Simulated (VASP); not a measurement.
# ZnCu (Pm-3m) in VASP: a series of runs

Runs on ZnCu. Level: PBE. Tasks: electric field gradients.

Program: VASP 6.6.1. These are calculated values, not measurements. Logs are shortened: lines on timing, memory, paths and dates and some standing lists are left out, and cuts for length are marked.

**1. The cell of the first run**

Symmetry: Pm-3m, No. 221, cubic system. The conventional cell has a = 2.885 Å, b = 2.885 Å, c = 2.885 Å, α = 90.00°, β = 90.00°, γ = 90.00°. Within 3.3 Å of Zn (site symmetry m-3m) lie 8 Cu at 2.50 Å and 6 Zn at 2.89 Å. Cu (site symmetry m-3m) has 8 Zn at 2.50 Å and 6 Cu at 2.89 Å within 3.3 Å.

**2. Electric field gradients, PBE (12.01 Å³/atom)**

INCAR reads:

```
SYSTEM = ZnCu
  PREC = Accurate
  ENCUT = 520
  EDIFF = 1E-8
  ISMEAR = -1
  SIGMA = 0.08
  LREAL = .FALSE.
  LASPH = .TRUE.
  NELM = 60
  ALGO = Normal
  ISIF = 2
  LWAVE = .FALSE.
  LCHARG = .FALSE.
  GGA = PE
  LEFG = .TRUE.
  NBANDS = 18
```

KPOINTS reads:

```
Automatic mesh
0
G
  14 14 14
  0 0 0
```

POSCAR reads:

```
ZnCu
1.0
    2.8853925032      0.0000000000      0.0000000000
    0.0000000000      2.8853925032      0.0000000000
    0.0000000000      0.0000000000      2.8853925032
Zn Cu
1 1
Direct
    0.5000000000      0.5000000000      0.5000000000
    0.0000000000      0.0000000000      0.0000000000
```

Potentials or basis: VASP PAW PBE potentials, release 64 (Zn, Cu).

The run is started by

```console
$ cat potpaw_PBE.64/Zn/POTCAR potpaw_PBE.64/Cu/POTCAR > POTCAR
$ mpirun -np 1 vasp_std > vasp.out
```

OUTCAR:

```text
SYSTEM = ZnCu
   PREC = Accurate
   ENCUT = 520
   EDIFF = 1E-8
   ISMEAR = -1
   LREAL = .FALSE.
   LASPH = .TRUE.
   NELM = 60
   ISIF = 2
   GGA = PE

 ion  position               nearest neighbor table
   1  0.500  0.500  0.500-   2 2.50   2 2.50   2 2.50   2 2.50   2 2.50   2 2.50   2 2.50   2 2.50

   2  0.000  0.000  0.000-   1 2.50   1 2.50   1 2.50   1 2.50   1 2.50   1 2.50   1 2.50   1 2.50

  LATTYP: Found a simple cubic cell.
 ALAT       =     2.8853925032

  Lattice vectors:

 A1 = (   2.8853925032,   0.0000000000,   0.0000000000)
 A2 = (   0.0000000000,   2.8853925032,   0.0000000000)
 A3 = (   0.0000000000,   0.0000000000,   2.8853925032)

Analysis of symmetry for initial positions (statically):
=====================================================================
 Subroutine PRICEL returns:
 Original cell was already a primitive cell.

 Routine SETGRP: Setting up the symmetry group for a
 simple cubic supercell.

 Subroutine GETGRP returns: Found 48 space group operations
 (whereof 48 operations were pure point group operations)
 out of a pool of 48 trial point group operations.

The static configuration has the point symmetry O_h .

Analysis of symmetry for dynamics (positions and initial velocities):
=====================================================================
 Subroutine PRICEL returns:
 Original cell was already a primitive cell.

 Routine SETGRP: Setting up the symmetry group for a
 simple cubic supercell.

 Subroutine GETGRP returns: Found 48 space group operations
 (whereof 48 operations were pure point group operations)
 out of a pool of 48 trial point group operations.

The dynamic configuration has the point symmetry O_h .

 Subroutine INISYM returns: Found 48 space group operations
 (whereof 48 operations are pure point group operations),
 and found     1 'primitive' translations

----------------------------------------------------------------------------------------

                                     Primitive cell

  volume of cell :      24.0223

  direct lattice vectors                    reciprocal lattice vectors
     2.885392503  0.000000000  0.000000000     0.346573299  0.000000000  0.000000000
     0.000000000  2.885392503  0.000000000     0.000000000  0.346573299  0.000000000
     0.000000000  0.000000000  2.885392503     0.000000000  0.000000000  0.346573299

  length of vectors
     2.885392503  2.885392503  2.885392503     0.346573299  0.346573299  0.346573299

  position of ions in fractional coordinates (direct lattice)
     0.500000000  0.500000000  0.500000000
     0.000000000  0.000000000  0.000000000

  ion indices of the primitive-cell ions
   primitive index   ion index
                 1           1
                 2           2

----------------------------------------------------------------------------------------

 KPOINTS: Automatic mesh

Automatic generation of k-mesh.
 Grid dimensions read from file:
 generate k-points for:   14   14   14

 Generating k-lattice:

  Cartesian coordinates                     Fractional coordinates (reciprocal lattice)
     0.024755236  0.000000000  0.000000000     0.071428571  0.000000000  0.000000000
     0.000000000  0.024755236  0.000000000     0.000000000  0.071428571  0.000000000
     0.000000000  0.000000000  0.024755236     0.000000000  0.000000000  0.071428571

  Length of vectors
     0.024755236  0.024755236  0.024755236

  Shift w.r.t. Gamma in fractional coordinates (k-lattice)
     0.000000000  0.000000000  0.000000000

 Subroutine IBZKPT returns following result:
 ===========================================

 Found    120 irreducible k-points:

 Following reciprocal coordinates:
            Coordinates               Weight
  0.000000  0.000000  0.000000      1.000000
  0.071429  0.000000  0.000000      6.000000
  0.142857  0.000000  0.000000      6.000000
  0.214286  0.000000  0.000000      6.000000
  0.285714  0.000000  0.000000      6.000000
  0.357143  0.000000  0.000000      6.000000
[... 16 lines left out ...]
  0.285714  0.214286  0.000000     24.000000
  0.357143  0.214286  0.000000     24.000000
 [... further k-points ...]
   k-points           NKPTS =    120   k-points in BZ     NKDIM =    120   number of bands    NBANDS=     18
   number of dos      NEDOS =    301   number of ions     NIONS =      2
   total plane-waves  NPLWV =  13824
   dimension x,y,z NGX =    24 NGY =   24 NGZ =   24
   dimension x,y,z NGXF=    48 NGYF=   48 NGZF=   48
   ions per type =               1   1
   NGX,Y,Z   is equivalent  to a cutoff of  13.83, 13.83, 13.83 a.u.
   NGXF,Y,Z  is equivalent  to a cutoff of  27.66, 27.66, 27.66 a.u.
 SYSTEM =  ZnCu
   PREC   = accura    normal or accurate (medium, high low for compatibility)
   ISTART =      0    job   : 0-new  1-cont  2-samecut
   ICHARG =      2    charge: 1-file 2-atom 10-const
   ISPIN  =      1    spin polarized calculation?
   LNONCOLLINEAR =      F non collinear calculations
   LSORBIT =      F    spin-orbit coupling
   LASPH  =      T    aspherical Exc in radial PAW
   ENCUT  =  520.0 eV  38.22 Ry    6.18 a.u.   5.36  5.36  5.36*2*pi/ulx,y,z
   NELM   =     60;   NELMIN=  2; NELMDL= -5     # of ELM steps
   EDIFF  = 0.1E-07   stopping-criterion for ELM
   LREAL  =      F    real-space projection
   EDIFFG = 0.1E-06   stopping-criterion for IOM
   NSW    =      0    number of steps for IOM
   IBRION =     -1    ionic relax: 0-MD 1-quasi-New 2-CG
   NFREE  =      0    steps in history (QN), initial steepest desc. (CG)
   ISIF   =      2    stress and relaxation
   ISYM   =      2    0-nonsym 1-usesym 2-fastsym
   POTIM  = 0.5000    time-step for ionic-motion
   TEBEG  =    0.0;   TEEND  =   0.0 temperature during run
   PSTRESS=    0.0 pullay stress
   NELECT =      23.0000    total number of electrons
   NUPDOWN=      -1.0000    fix difference up-down
   EMIN   =  10.00;   EMAX   =-10.00  energy-range for DOS
   EFERMI =   0.00;   METHOD = LEGACY
   ISMEAR =    -1;   SIGMA  =   0.08  broadening in eV -4-tet -1-fermi 0-gaus
   EFERMI_NEDOS =   21; number of points for ismear=-14 and -15
   IALGO  =     38    algorithm
   IMIX   =      4    mixing-type and parameters
     AMIX     =   0.40;   BMIX     =  1.00
     AMIX_MAG =   1.60;   BMIX_MAG =  1.00
  volume/ion in A,a.u.               =      12.01        81.06
  Fermi-wavevector in a.u.,A,eV,Ry     =   1.613538  3.049145 35.422836  2.603505
  Thomas-Fermi vector in A             =   2.708591
   LORBIT       =      0    0 simple, 1 ext, 2 COOP (PROOUT), +10 PAW based schemes
   GGA     = PE    functional components
   LHFCALC =     F    Hartree Fock is set to
   AEXX    =    0.0000 exact exchange contribution
   IVDW    =     0    specifies the selected vdW correction
   LEPSILON=     F    determine dielectric tensor
   LRPA    =     F    only Hartree local field effects (RPA)
 non-spin polarized calculation
  energy-cutoff  :      520.00
  volume of cell :       24.02
 maximum number of plane-waves:       672
 NGX is ok and might be reduce to    24

 number of electron      22.9999980 magnetization

 Free energy of the ion-electron system (eV)
  ---------------------------------------------------
  ext. energy  EPLUGINS =         0.00000000
  ---------------------------------------------------
  free energy    TOTEN  =        -4.94738616 eV

  energy without entropy =       -4.93926291  energy(sigma->0) =       -4.94332453

 E-fermi :   6.1795     XC(G=0): -12.7491

 val. band max:        6.0373882345   @ k =   0.3571   0.2143   0.1429
 cond. band min:       6.1896589527   @ k =   0.4286   0.3571   0.2143
 fundamental gap:      0.1522707182
 Fermi energy:         6.1794935481

 k-point     1 :       0.0000    0.0000    0.0000
  band No.  band energies     occupation
      1      -4.6784      2.00000
      2      -1.9238      2.00000
      3      -1.9238      2.00000
      4      -1.1204      2.00000
      5      -1.1204      2.00000
      6      -1.1204      2.00000
[... 10 lines left out ...]
     17      19.4432      0.00000
     18      30.1990      0.00000
[... 463 lines left out ...]
 k-point    24 :       0.3571    0.2143    0.0000
  band No.  band energies     occupation
      1      -2.1541      2.00000
      2      -1.6997      2.00000
      3      -1.4184      2.00000
      4      -1.3108      2.00000
      5      -1.1769      2.00000
      6      -0.7173      2.00000
[... 10 lines left out ...]
     17      22.6851      0.00000
     18      23.5024      0.00000

 [... further k-points ...]

------------------------ aborting loop because EDIFF is reached ----------------------------------------

  FORCE on cell =-STRESS in cart. coord.  units (eV):
  Direction    XX          YY          ZZ          XY          YZ          ZX
  --------------------------------------------------------------------------------------
  -------------------------------------------------------------------------------------
  Total        1.7871534      1.7871534      1.7871534     -0.0000000     -0.0000000      0.0000000
  in kB      119.1949087    119.1949087    119.1949087     -0.0000000     -0.0000000      0.0000000
  external PRESSURE =     119.1949087 kB  Pullay stress =       0.0000000 kB

 VOLUME and BASIS-vectors are now :
 -----------------------------------------------------------------------------
  energy-cutoff  :      520.00
  volume of cell :       24.02
      direct lattice vectors                 reciprocal lattice vectors
     2.885392503  0.000000000  0.000000000     0.346573299  0.000000000  0.000000000
     0.000000000  2.885392503  0.000000000     0.000000000  0.346573299  0.000000000
     0.000000000  0.000000000  2.885392503     0.000000000  0.000000000  0.346573299

 POSITION                                       TOTAL-FORCE (eV/Angst)
 -----------------------------------------------------------------------------------
      1.44270      1.44270      1.44270         0.000000      0.000000      0.000000
      0.00000      0.00000      0.00000         0.000000      0.000000      0.000000
 -----------------------------------------------------------------------------------
    total drift:                                0.000000      0.000000     -0.000000

  FREE ENERGIE OF THE ION-ELECTRON SYSTEM (eV)
  ---------------------------------------------------
  free  energy   TOTEN  =        -4.9473861608 eV

  energy  without entropy=       -4.9392629076  energy(sigma->0) =       -4.94332453

 Electric field gradients (V/A^2)
---------------------------------------------------------------------
 ion       V_xx      V_yy      V_zz      V_xy      V_xz      V_yz
---------------------------------------------------------------------
   1       0.000    -0.000    -0.000     0.000     0.000     0.000
   2       0.000     0.000     0.000    -0.000     0.000     0.000
---------------------------------------------------------------------

 Electric field gradients after diagonalization (V/A^2)
 (convention: |V_zz| > |V_xx| > |V_yy|)
----------------------------------------------------------------------
 ion       V_xx      V_yy      V_zz     asymmetry (V_yy - V_xx)/ V_zz
----------------------------------------------------------------------
   1      -0.000     0.000    -0.000      -0.241
   2       0.000     0.000     0.000      -0.797
----------------------------------------------------------------------

           NMR quadrupolar parameters

 Cq : quadrupolar parameter    Cq=e*Q*V_zz/h
 eta: asymmetry parameters     (V_yy - V_xx)/ V_zz
 Q  : nuclear electric quadrupole moment in mb (millibarn)
----------------------------------------------------------------------
 ion       Cq(MHz)       eta       Q (mb)
----------------------------------------------------------------------
   1      -0.000      -0.241       1.000
   2       0.000      -0.797       1.000
----------------------------------------------------------------------
```

Wall time 38 s (1 thread of AMD EPYC 7R13 (Zen 3), shared host); peak memory 0.15 GiB.

What came out:

```yaml
Free_energy: -4.9474 eV
Pressure: 11.9 GPa
Band_gap_on_the_k_mesh: zero (an odd number of electrons rules out a gap without spin polarisation)
Largest_electric_field_gradient_by_atom: under 0.05 V/Å² on every atom
```

Caveat: the cell stands under pressure.

**3. Electric field gradients, PBE (12.52 Å³/atom)**

This run uses another cell than the first one, of 12.52 Å³/atom.

INCAR reads:

```
ALGO = Normal ; EDIFF = 1E-8
ENCUT = 520 ; GGA = PE
ISIF = 2 ; ISMEAR = -1
LASPH = T ; LCHARG = F
LEFG = T ; LREAL = F
LWAVE = F ; NBANDS = 18
NELM = 60 ; PREC = Accurate
SIGMA = 0.08
```

KPOINTS reads:

```
k-points
0
Gamma
  14 14 14
```

POSCAR reads:

```
ZnCu
1.0
    2.9252343038      0.0000000000      0.0000000000
    0.0000000000      2.9252343038      0.0000000000
    0.0000000000      0.0000000000      2.9252343038
Zn Cu
1 1
Direct
    0.5000000000      0.5000000000      0.5000000000
    0.0000000000      0.0000000000      0.0000000000
```

Potentials or basis: VASP PAW PBE potentials, release 64 (Zn, Cu).

The run is started by

```console
$ cat potpaw_PBE.64/Zn/POTCAR potpaw_PBE.64/Cu/POTCAR > POTCAR
$ mpirun -np 1 vasp_std > vasp.out
```

OUTCAR:

```text
EDIFF = 1E-8
   ENCUT = 520
   GGA = PE
   ISIF = 2
   ISMEAR = -1
   LASPH = T
   LREAL = F
   NELM = 60
   PREC = Accurate

 ion  position               nearest neighbor table
   1  0.500  0.500  0.500-   2 2.53   2 2.53   2 2.53   2 2.53   2 2.53   2 2.53   2 2.53   2 2.53

   2  0.000  0.000  0.000-   1 2.53   1 2.53   1 2.53   1 2.53   1 2.53   1 2.53   1 2.53   1 2.53

  LATTYP: Found a simple cubic cell.
 ALAT       =     2.9252343038

  Lattice vectors:

 A1 = (   2.9252343038,   0.0000000000,   0.0000000000)
 A2 = (   0.0000000000,   2.9252343038,   0.0000000000)
 A3 = (   0.0000000000,   0.0000000000,   2.9252343038)

Analysis of symmetry for initial positions (statically):
=====================================================================
 Subroutine PRICEL returns:
 Original cell was already a primitive cell.

 Routine SETGRP: Setting up the symmetry group for a
 simple cubic supercell.

 Subroutine GETGRP returns: Found 48 space group operations
 (whereof 48 operations were pure point group operations)
 out of a pool of 48 trial point group operations.

The static configuration has the point symmetry O_h .

Analysis of symmetry for dynamics (positions and initial velocities):
=====================================================================
 Subroutine PRICEL returns:
 Original cell was already a primitive cell.

 Routine SETGRP: Setting up the symmetry group for a
 simple cubic supercell.

 Subroutine GETGRP returns: Found 48 space group operations
 (whereof 48 operations were pure point group operations)
 out of a pool of 48 trial point group operations.

The dynamic configuration has the point symmetry O_h .

[... 157 lines left out ...]
      3      -2.1824      2.00000
      4      -1.4532      2.00000
      5      -1.4532      2.00000
      6      -1.4532      2.00000
[... 481 lines left out ...]
      5      -1.5060      2.00000
      6      -0.9998      2.00000
[... 10 lines left out ...]
     17      21.7867      0.00000
     18      22.6804      0.00000

 [... further k-points ...]

------------------------ aborting loop because EDIFF is reached ----------------------------------------

  FORCE on cell =-STRESS in cart. coord.  units (eV):
  Direction    XX          YY          ZZ          XY          YZ          ZX
  --------------------------------------------------------------------------------------
  -------------------------------------------------------------------------------------
  Total        0.8651567      0.8651567      0.8651567     -0.0000000     -0.0000000     -0.0000000
  in kB       55.3762299     55.3762299     55.3762299     -0.0000000     -0.0000000     -0.0000000
  external PRESSURE =      55.3762299 kB  Pullay stress =       0.0000000 kB

 VOLUME and BASIS-vectors are now :
 -----------------------------------------------------------------------------
  energy-cutoff  :      520.00
  volume of cell :       25.03
      direct lattice vectors                 reciprocal lattice vectors
     2.925234304  0.000000000  0.000000000     0.341852958  0.000000000  0.000000000
     0.000000000  2.925234304  0.000000000     0.000000000  0.341852958  0.000000000
     0.000000000  0.000000000  2.925234304     0.000000000  0.000000000  0.341852958

 POSITION                                       TOTAL-FORCE (eV/Angst)
 -----------------------------------------------------------------------------------
      1.46262      1.46262      1.46262         0.000000      0.000000      0.000000
      0.00000      0.00000      0.00000         0.000000      0.000000      0.000000
 -----------------------------------------------------------------------------------
    total drift:                                0.000000      0.000000     -0.000000

  FREE ENERGIE OF THE ION-ELECTRON SYSTEM (eV)
  ---------------------------------------------------
  free  energy   TOTEN  =        -5.0018711588 eV

  energy  without entropy=       -4.9934008934  energy(sigma->0) =       -4.99763603

 Electric field gradients (V/A^2)
---------------------------------------------------------------------
 ion       V_xx      V_yy      V_zz      V_xy      V_xz      V_yz
---------------------------------------------------------------------
   1       0.000     0.000    -0.000    -0.000     0.000    -0.000
   2      -0.000    -0.000     0.000    -0.000    -0.000    -0.000
---------------------------------------------------------------------

 Electric field gradients after diagonalization (V/A^2)
 (convention: |V_zz| > |V_xx| > |V_yy|)
----------------------------------------------------------------------
 ion       V_xx      V_yy      V_zz     asymmetry (V_yy - V_xx)/ V_zz
----------------------------------------------------------------------
   1       0.000     0.000    -0.000       0.429
   2      -0.000    -0.000     0.000       0.151
----------------------------------------------------------------------

           NMR quadrupolar parameters

 Cq : quadrupolar parameter    Cq=e*Q*V_zz/h
 eta: asymmetry parameters     (V_yy - V_xx)/ V_zz
 Q  : nuclear electric quadrupole moment in mb (millibarn)
----------------------------------------------------------------------
 ion       Cq(MHz)       eta       Q (mb)
----------------------------------------------------------------------
   1      -0.000       0.429       1.000
   2       0.000       0.151       1.000
----------------------------------------------------------------------
```

stdout:

```text
POSCAR found type information on POSCAR ZnCu
 POSCAR found :  2 types and       2 ions
 scaLAPACK will be used
 LDA part: xc-table for (Slater+PW92), standard interpolation
 POSCAR, INCAR and KPOINTS ok, starting setup
 FFT: planning ... GRIDC
 FFT: planning ... GRID_SOFT
 FFT: planning ... GRID
 WAVECAR not read
 entering main loop
ion   1

ion   2
```

It took 39 s on 1 thread of AMD EPYC 7R13 (Zen 3), shared host; peak memory 0.15 GiB.

Results:

```
Free energy                             : -5.0019 eV
Pressure                                : 5.5 GPa
Band gap on the k mesh                  : zero (an odd number of electrons rules out a gap without spin polarisation)
Largest electric field gradient by atom : under 0.05 V/Å² on every atom
```

Caveat: the cell stands under pressure.

[end of part 1 of 2]

The gap in the log of VASP goes by the Fermi energy; the results here count the filled bands.